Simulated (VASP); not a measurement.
Here is a VASP 6.6.1 calculation.

Contents of POSCAR:

```
Si
1.0
    0.0000000000      2.7185000000      2.7185000000
    2.7185000000      0.0000000000      2.7185000000
    2.7185000000      2.7185000000      0.0000000000
Si
2
Direct
    0.0000000000      0.0000000000      0.0000000000
    0.2500000000      0.2500000000      0.2500000000
```

File INCAR.step1:

```
PREC = Accurate
ENCUT = 550
ISMEAR = 0
SIGMA = 0.01
LREAL = False
LASPH = True
NELM = 120
NBANDS = 11
GGA = PE
ALGO = Normal
EDIFF = 1E-5
LWAVE = True
LCHARG = False
GGA_COMPAT = False
```

The input INCAR.step2:

```
PREC = Accurate
ENCUT = 550
EDIFF = 1E-6
ISMEAR = 0
SIGMA = 0.01
LREAL = False
LASPH = True
NELM = 120
ALGO = Normal
ISIF = 2
LWAVE = False
LCHARG = False
METAGGA = R2SCAN
LMIXTAU = True
NBANDS = 11
ISTART = 1
GGA_COMPAT = False
```

KPOINTS

```
regular mesh
0
Gamma
  8 8 8
```

Potentials or basis: VASP PAW PBE potentials, release 64 (Si).

Command:

```sh
$ cat potpaw_PBE.64/Si/POTCAR > POTCAR
$ cp INCAR.step1 INCAR
$ mpirun -np 1 vasp_std > vasp.out
$ cp INCAR.step2 INCAR
$ mpirun -np 1 vasp_std > vasp.out
```

**Question.** Predict the pressure.

**Answer.** 0.2 GPa.

**Question.** Estimate the band gap on the k mesh.

**Answer.** 0.82 eV (least direct gap 2.76 eV).

Caveat: the PAW data sets were made with another functional, which shifts forces and pressure a little. A k mesh can miss the band edges.

The r2SCAN single point behind this (2 atoms in its input) needed 49 s on one MPI rank of Intel Xeon (Emerald Rapids). The host was shared, so the time is rough.
